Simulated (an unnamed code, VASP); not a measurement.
Ir in VASP and in the unnamed code

File POSCAR:

```
Ir
1.0
    2.8339192314      0.0000000000      0.0000000000
   -1.4169596157      2.4542460467      0.0000000000
    0.0000000000      0.0000000000      4.3284213000
Ir
2
Direct
    0.6666666667      0.3333333333      0.7500000000
    0.3333333333      0.6666666667      0.2500000000
```

Contents of INCAR.step1:

```
PREC     = Accurate       # precision mode
ENCUT    = 620            # plane-wave cutoff, eV
ISMEAR   = 0              # smearing method
SIGMA    = 0.15           # smearing width, eV
LREAL    = False          # projectors in reciprocal space
LASPH    = True           # aspherical terms in the spheres
NELM     = 120            # most SCF steps
NBANDS   = 24             # bands
GGA      = PE             # functional
ALGO     = Normal         # electronic algorithm
EDIFF    = 1E-5           # SCF threshold, eV
LWAVE    = True           # write WAVECAR
LCHARG   = False          # write CHGCAR
GGA_COMPAT= False
```

INCAR.step2

```
PREC     = Accurate       # precision mode
ENCUT    = 620            # plane-wave cutoff, eV
EDIFF    = 1E-6           # SCF threshold, eV
ISMEAR   = 0              # smearing method
SIGMA    = 0.15           # smearing width, eV
LREAL    = False          # projectors in reciprocal space
LASPH    = True           # aspherical terms in the spheres
NELM     = 120            # most SCF steps
ALGO     = Normal         # electronic algorithm
ISIF     = 2              # what is computed and relaxed
LWAVE    = False          # write WAVECAR
LCHARG   = True           # write CHGCAR
METAGGA  = R2SCAN         # meta-GGA
LMIXTAU  = True         
LELF     = True           # ELF
LVHAR    = True         
NBANDS   = 24             # bands
ISTART   = 1            
GGA_COMPAT= False
```

KPOINTS

```
Automatic mesh
0
Gamma
  18 18 12
```

Input for the unnamed code:

```yaml
crystal:
  lattice:
    - [2.8339192314, 0.0, 0.0]
    - [-1.4169596157, 2.4542460467, 0.0]
    - [0.0, 0.0, 4.3284213]
  atoms:
    - { symbol: Ir, position: [0.6666666667, 0.3333333333, 0.75] }
    - { symbol: Ir, position: [0.3333333333, 0.6666666667, 0.25] }
basis:
  ecutwfc: 500
kpoints:
  mp_grid: { grid: [18, 18, 12] }
hamiltonian:
  xc: r2scan
scf:
  occupations: { method: gaussian, width: 0.15 }
output:
  forces: true
  stress: true
  eigenvalues: true
  write_density: true
  write_potential: true
  elf: true
  volumetric_format: npy
```

Change from the starting cell: strain +0.030 along x and y, -0.030 along z, atoms carried along.

Alike in both runs: task single point; functional r2SCAN; k mesh 18 × 18 × 12; occupations gaussian, width 0.15 eV; no spin polarisation.

|  | VASP | unnamed code |
| --- | --- | --- |
| version | VASP 6.6.1 | unnamed code |
| potentials or method | VASP PAW PBE potentials, release 64 (Ir_sv_GW) | scalar-relativistic, plane waves, PAW |
| plane-wave cutoff (eV) | 620 | 500 |
| valence electrons in the cell | 34 | 34 |

The unnamed code gave:

```
gap on the k mesh at the Fermi level (eV)                     : none
pressure (GPa)                                                : -15.8
traceless stress, the component that is largest in VASP (GPa) : 10.63
```

Problem. What did VASP give for the same quantities?

Solution. gap on the k mesh at the Fermi level (eV): none; pressure (GPa): -16.7; traceless stress, the component that is largest in VASP (GPa): 10.58.

VASP's potentials were made for PBE, not for r2SCAN. A gap of «none» marks a metal or a gap that the smearing closes.

Spin-orbit coupling is off throughout.

Time and hardware:

- unnamed code: 17 s of wall time on 1 thread of an Intel Xeon at 2.7 GHz, started by `dft run input.yaml --threads 1 --pin off --max-ram 2560MiB --backend cpu --events-out ev --progress --plain --runs-dir out`.

Each run was timed once on a shared host, so it is rough. A run may also have computed things that aren't shown. The unnamed code was a development build.
